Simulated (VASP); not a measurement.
# InGe3S2 (P-3m1) in VASP: single point with PBE

Aim: the single point of InGe3S2 with PBE.

Program: VASP 6.6.1. These are calculated values, not measurements. Logs are shortened: lines on timing, memory, paths and dates and some standing lists are left out, and cuts for length are marked.

## 1. The cell of the first run

It takes space group P-3m1 (No. 164, trigonal). The conventional cell has a = 3.683 Å, b = 3.683 Å, c = 10.865 Å, α = 90.00°, β = 90.00°, γ = 120.00°. Within 4.0 Å of In (site symmetry -3m) lie 6 Ge at 3.03 Å and 6 In at 3.68 Å. Ge (site symmetry 3m) has 3 S at 2.68 Å and 3 In at 3.03 Å within 3.5 Å. Within 3.5 Å of Ge (site symmetry -3m) lie 6 S at 2.68 Å. S (site symmetry 3m) has 6 Ge at 2.68 Å within 3.5 Å.

## 2. Single point, PBE

Input file POSCAR:

```
InGe3S2
1.0
    3.6832550516      0.0000000000      0.0000000000
   -1.8416275258      3.1897924433      0.0000000000
    0.0000000000      0.0000000000     10.8648710760
In Ge S
1 3 2
Direct
    0.0000000000      0.0000000000      0.0000000000
    0.3333333333      0.6666666667      0.1992913714
    0.6666666667      0.3333333333      0.8007086286
    0.0000000000      0.0000000000      0.5000000000
    0.3333333333      0.6666666667      0.6500586124
    0.6666666667      0.3333333333      0.3499413876
```

Input file INCAR.step1:

```
PREC     = Accurate       # precision mode
ENCUT    = 520            # plane-wave cutoff, eV
EDIFF    = 1E-6           # SCF threshold, eV
ISMEAR   = 0              # smearing method
SIGMA    = 0.1            # smearing width, eV
LREAL    = False          # projectors in reciprocal space
LASPH    = True           # aspherical terms in the spheres
NELM     = 80             # most SCF steps
ALGO     = Fast           # electronic algorithm
ISIF     = 2              # what is computed and relaxed
LWAVE    = False          # write WAVECAR
LCHARG   = True           # write CHGCAR
GGA      = PE             # functional
NBANDS   = 42             # bands
```

Input file KPOINTS.step1:

```
regular mesh
0
Gamma
  12 12 4
```

Input file INCAR.step2:

```
PREC     = Accurate       # precision mode
ENCUT    = 520            # plane-wave cutoff, eV
EDIFF    = 1E-6           # SCF threshold, eV
ISMEAR   = -5             # smearing method
SIGMA    = 0.1            # smearing width, eV
LREAL    = False          # projectors in reciprocal space
LASPH    = True           # aspherical terms in the spheres
NELM     = 80             # most SCF steps
ALGO     = Fast           # electronic algorithm
ISIF     = 2              # what is computed and relaxed
LWAVE    = False          # write WAVECAR
LCHARG   = False          # write CHGCAR
GGA      = PE             # functional
LORBIT   = 10             # projections on sites
NEDOS    = 2001           # points of the DOS
ICHARG   = 11             # starting density
```

Input file KPOINTS.step2:

```
regular mesh
0
Gamma
  18 18 6
```

Potentials or basis: VASP PAW PBE potentials, release 64 (In_d, Ge_d, S).

Command:

```sh
$ cat potpaw_PBE.64/In_d/POTCAR potpaw_PBE.64/Ge_d/POTCAR potpaw_PBE.64/S/POTCAR > POTCAR
$ cp INCAR.step1 INCAR
$ cp KPOINTS.step1 KPOINTS
$ mpirun -np 1 vasp_std > vasp.out
$ cp INCAR.step2 INCAR
$ cp KPOINTS.step2 KPOINTS
$ mpirun -np 1 vasp_std > vasp.out
```

OUTCAR:

```text
PREC = Accurate
   ENCUT = 520
   EDIFF = 1E-6
   ISMEAR = -5
   LREAL = False
   LASPH = True
   NELM = 80
   ISIF = 2
   GGA = PE
   LORBIT = 10
   ICHARG = 11

 ion  position               nearest neighbor table
   1  0.000  0.000  0.000-   2 3.03   3 3.03   2 3.03   3 3.03   3 3.03   2 3.03
   2  0.333  0.667  0.199-   6 2.68   6 2.68   6 2.68   1 3.03   1 3.03   1 3.03
   3  0.667  0.333  0.801-   5 2.68   5 2.68   5 2.68   1 3.03   1 3.03   1 3.03
   4  0.000  0.000  0.500-   5 2.68   6 2.68   5 2.68   6 2.68   6 2.68   5 2.68
   5  0.333  0.667  0.650-   4 2.68   4 2.68   4 2.68   3 2.68   3 2.68   3 2.68
   6  0.667  0.333  0.350-   4 2.68   4 2.68   4 2.68   2 2.68   2 2.68   2 2.68

  LATTYP: Found a hexagonal cell.
 ALAT       =     3.6832550516
 C/A-ratio  =     2.9498014457

  Lattice vectors:

 A1 = (   3.6832550516,   0.0000000000,   0.0000000000)
 A2 = (  -1.8416275258,   3.1897924433,   0.0000000000)
 A3 = (   0.0000000000,   0.0000000000,  10.8648710760)

Analysis of symmetry for initial positions (statically):
=====================================================================
 Subroutine PRICEL returns:
 Original cell was already a primitive cell.

 Routine SETGRP: Setting up the symmetry group for a
 hexagonal supercell.

 Subroutine GETGRP returns: Found 12 space group operations
 (whereof 12 operations were pure point group operations)
 out of a pool of 24 trial point group operations.

The static configuration has the point symmetry D_3d.

Analysis of symmetry for dynamics (positions and initial velocities):
=====================================================================
 Subroutine PRICEL returns:
 Original cell was already a primitive cell.

 Routine SETGRP: Setting up the symmetry group for a
 hexagonal supercell.

 Subroutine GETGRP returns: Found 12 space group operations
 (whereof 12 operations were pure point group operations)
 out of a pool of 24 trial point group operations.

The dynamic configuration has the point symmetry D_3d.

 Subroutine INISYM returns: Found 12 space group operations
 (whereof 12 operations are pure point group operations),
 and found     1 'primitive' translations

----------------------------------------------------------------------------------------

                                     Primitive cell

  volume of cell :     127.6494

  direct lattice vectors                    reciprocal lattice vectors
     3.683255052  0.000000000  0.000000000     0.271498983  0.156750011  0.000000000
    -1.841627526  3.189792443  0.000000000     0.000000000  0.313500022  0.000000000
     0.000000000  0.000000000 10.864871076     0.000000000  0.000000000  0.092039748

  length of vectors
     3.683255052  3.683255052 10.864871076     0.313500022  0.313500022  0.092039748

  position of ions in fractional coordinates (direct lattice)
     0.000000000  0.000000000  0.000000000
     0.333333333  0.666666667  0.199291371
     0.666666667  0.333333333  0.800708629
     0.000000000  0.000000000  0.500000000
     0.333333333  0.666666667  0.650058612
     0.666666667  0.333333333  0.349941388

  ion indices of the primitive-cell ions
   primitive index   ion index
                 1           1
                 2           2
                 3           3
                 4           4
                 5           5
                 6           6

----------------------------------------------------------------------------------------

 KPOINTS: regular mesh

Automatic generation of k-mesh.
 Grid dimensions read from file:
 generate k-points for:   18   18    6

 Generating k-lattice:

  Cartesian coordinates                     Fractional coordinates (reciprocal lattice)
     0.015083277  0.008708334  0.000000000     0.055555556  0.000000000  0.000000000
     0.000000000  0.017416668  0.000000000     0.000000000  0.055555556  0.000000000
     0.000000000  0.000000000  0.015339958     0.000000000  0.000000000  0.166666667

  Length of vectors
     0.017416668  0.017416668  0.015339958

  Shift w.r.t. Gamma in fractional coordinates (k-lattice)
     0.000000000  0.000000000  0.000000000

 TETIRR: Found   2825 inequivalent tetrahedra from    11664

 Subroutine IBZKPT returns following result:
 ===========================================

 Found    202 irreducible k-points:

 Following reciprocal coordinates:
            Coordinates               Weight
  0.000000  0.000000  0.000000      1.000000
  0.055556 -0.000000  0.000000      6.000000
  0.111111 -0.000000  0.000000      6.000000
  0.166667 -0.000000  0.000000      6.000000
  0.222222 -0.000000  0.000000      6.000000
  0.277778  0.000000  0.000000      6.000000
[... 16 lines left out ...]
  0.333333  0.111111  0.000000     12.000000
  0.388889  0.111111  0.000000     12.000000
 [... further k-points ...]
   k-points           NKPTS =    202   k-points in BZ     NKDIM =    202   number of bands    NBANDS=     40
   number of dos      NEDOS =   2001   number of ions     NIONS =      6
   total plane-waves  NPLWV =  65856
   dimension x,y,z NGX =    28 NGY =   28 NGZ =   84
   dimension x,y,z NGXF=    56 NGYF=   56 NGZF=  168
   ions per type =               1   3   2
   NGX,Y,Z   is equivalent  to a cutoff of  12.64, 12.64, 12.85 a.u.
   NGXF,Y,Z  is equivalent  to a cutoff of  25.28, 25.28, 25.71 a.u.
 SYSTEM =  unknown system
   PREC   = accura    normal or accurate (medium, high low for compatibility)
   ISTART =      0    job   : 0-new  1-cont  2-samecut
   ICHARG =     11    charge: 1-file 2-atom 10-const
   ISPIN  =      1    spin polarized calculation?
   LNONCOLLINEAR =      F non collinear calculations
   LSORBIT =      F    spin-orbit coupling
   LASPH  =      T    aspherical Exc in radial PAW
   ENCUT  =  520.0 eV  38.22 Ry    6.18 a.u.   6.85  6.85 20.20*2*pi/ulx,y,z
   NELM   =     80;   NELMIN=  2; NELMDL=  0     # of ELM steps
   EDIFF  = 0.1E-05   stopping-criterion for ELM
   LREAL  =      F    real-space projection
   EDIFFG = 0.1E-04   stopping-criterion for IOM
   NSW    =      0    number of steps for IOM
   IBRION =     -1    ionic relax: 0-MD 1-quasi-New 2-CG
   NFREE  =      0    steps in history (QN), initial steepest desc. (CG)
   ISIF   =      2    stress and relaxation
   ISYM   =      2    0-nonsym 1-usesym 2-fastsym
   POTIM  = 0.5000    time-step for ionic-motion
   TEBEG  =    0.0;   TEEND  =   0.0 temperature during run
   PSTRESS=    0.0 pullay stress
   NELECT =      67.0000    total number of electrons
   NUPDOWN=      -1.0000    fix difference up-down
   EMIN   =  10.00;   EMAX   =-10.00  energy-range for DOS
   EFERMI =   0.00;   METHOD = LEGACY
   ISMEAR =    -5;   SIGMA  =   0.10  broadening in eV -4-tet -1-fermi 0-gaus
   EFERMI_NEDOS =   21; number of points for ismear=-14 and -15
   IALGO  =     68    algorithm
   IMIX   =      4    mixing-type and parameters
     AMIX     =   0.40;   BMIX     =  1.00
     AMIX_MAG =   1.60;   BMIX_MAG =  1.00
  volume/ion in A,a.u.               =      21.27       143.57
  Fermi-wavevector in a.u.,A,eV,Ry     =   1.320566  2.495508 23.727132  1.743895
  Thomas-Fermi vector in A             =   2.450383
   LORBIT       =     10    0 simple, 1 ext, 2 COOP (PROOUT), +10 PAW based schemes
   GGA     = PE    functional components
   LHFCALC =     F    Hartree Fock is set to
   AEXX    =    0.0000 exact exchange contribution
   IVDW    =     0    specifies the selected vdW correction
   LEPSILON=     F    determine dielectric tensor
   LRPA    =     F    only Hartree local field effects (RPA)
 non-spin polarized calculation
 RMM-DIIS sequential band-by-band and
 Fermi weights with tetrahedron method with Bloechl corrections
  energy-cutoff  :      520.00
  volume of cell :      127.65
 maximum number of plane-waves:      3470

 number of electron      67.0000004 magnetization

 Free energy of the ion-electron system (eV)
  ---------------------------------------------------
  ext. energy  EPLUGINS =         0.00000000
  ---------------------------------------------------
  free energy    TOTEN  =       -24.15879482 eV

  energy without entropy =      -24.15879482  energy(sigma->0) =      -24.15879482

 E-fermi :   6.3014     XC(G=0): -10.3510

 val. band max:        6.3973728563   @ k =   0.0556  -0.0000   0.0000
 cond. band min:       6.2130549443   @ k =   0.4444   0.1111   0.5000
 fundamental gap:     -0.1843179121
 Fermi energy:         6.3013955734

 k-point     1 :       0.0000    0.0000    0.0000
  band No.  band energies     occupation
      1     -18.8463      2.00000
      2     -18.8463      2.00000
      3     -18.8389      2.00000
      4     -18.8356      2.00000
      5     -18.8356      2.00000
      6     -18.7811      2.00000
[... 32 lines left out ...]
     39       9.6575      0.00000
     40      10.0204      0.00000

 k-point     2 :       0.0556   -0.0000    0.0000
  band No.  band energies     occupation
      1     -18.8465      2.00000
      2     -18.8460      2.00000
      3     -18.8387      2.00000
      4     -18.8357      2.00000
      5     -18.8355      2.00000
      6     -18.7812      2.00000
[... 935 lines left out ...]
     39       9.6927      0.00000
     40      10.2601      0.00000

 k-point    24 :       0.3889    0.1111    0.0000
  band No.  band energies     occupation
      1     -18.8537      2.00000
      2     -18.8425      2.00000
      3     -18.8403      2.00000
      4     -18.8312      2.00000
      5     -18.8299      2.00000
      6     -18.7847      2.00000
[... 32 lines left out ...]
     39       9.3477      0.00000
     40       9.8135      0.00000

 [... further k-points ...]

------------------------ aborting loop because EDIFF is reached ----------------------------------------

  FORCE on cell =-STRESS in cart. coord.  units (eV):
  Direction    XX          YY          ZZ          XY          YZ          ZX
  --------------------------------------------------------------------------------------
  -------------------------------------------------------------------------------------
  Total       -0.0274185     -0.0274185     -0.0634484      0.0000000     -0.0000000      0.0000000
  in kB       -0.3441406     -0.3441406     -0.7963660      0.0000000     -0.0000000      0.0000000
  external PRESSURE =      -0.4948824 kB  Pullay stress =       0.0000000 kB

 VOLUME and BASIS-vectors are now :
 -----------------------------------------------------------------------------
  energy-cutoff  :      520.00
  volume of cell :      127.65
      direct lattice vectors                 reciprocal lattice vectors
     3.683255052  0.000000000  0.000000000     0.271498983  0.156750011  0.000000000
    -1.841627526  3.189792443  0.000000000     0.000000000  0.313500022  0.000000000
     0.000000000  0.000000000 10.864871076     0.000000000  0.000000000  0.092039748

 POSITION                                       TOTAL-FORCE (eV/Angst)
 -----------------------------------------------------------------------------------
      0.00000      0.00000      0.00000        -0.000000      0.000000      0.000000
     -0.00000      2.12653      2.16528         0.000000      0.000000      0.009513
      1.84163      1.06326      8.69960        -0.000000     -0.000000     -0.009513
      0.00000      0.00000      5.43244        -0.000000      0.000000      0.000000
     -0.00000      2.12653      7.06280        -0.000000      0.000000      0.002152
      1.84163      1.06326      3.80207         0.000000      0.000000     -0.002152
 -----------------------------------------------------------------------------------
    total drift:                                0.000000      0.000000     -0.000000

  FREE ENERGIE OF THE ION-ELECTRON SYSTEM (eV)
  ---------------------------------------------------
  free  energy   TOTEN  =       -24.1587948175 eV

  energy  without entropy=      -24.1587948175  energy(sigma->0) =      -24.15879482

 total charge

# of ion       s       p       d       tot
------------------------------------------
    1        0.962   0.537   9.847  11.347
    2        1.308   0.785  10.014  12.107
    3        1.308   0.785  10.014  12.107
    4        1.339   0.728  10.036  12.103
    5        1.368   2.275   0.000   3.643
    6        1.368   2.275   0.000   3.643
--------------------------------------------------
tot          7.654   7.384  39.910  54.949
```

It took 73 min on 1 thread of Oxide Virtual Turin-like, shared host; peak memory 0.86 GiB.

What came out:

* Valence electrons inside the program's atomic spheres: In 11.35; Ge 12.11, 12.10 (each value once); S 3.64

Caveat: spin-orbit coupling is left out, which moves the levels of the heavy elements; an odd number of electrons without spin polarisation forces a metal; a magnetic or distorted state may lie lower.
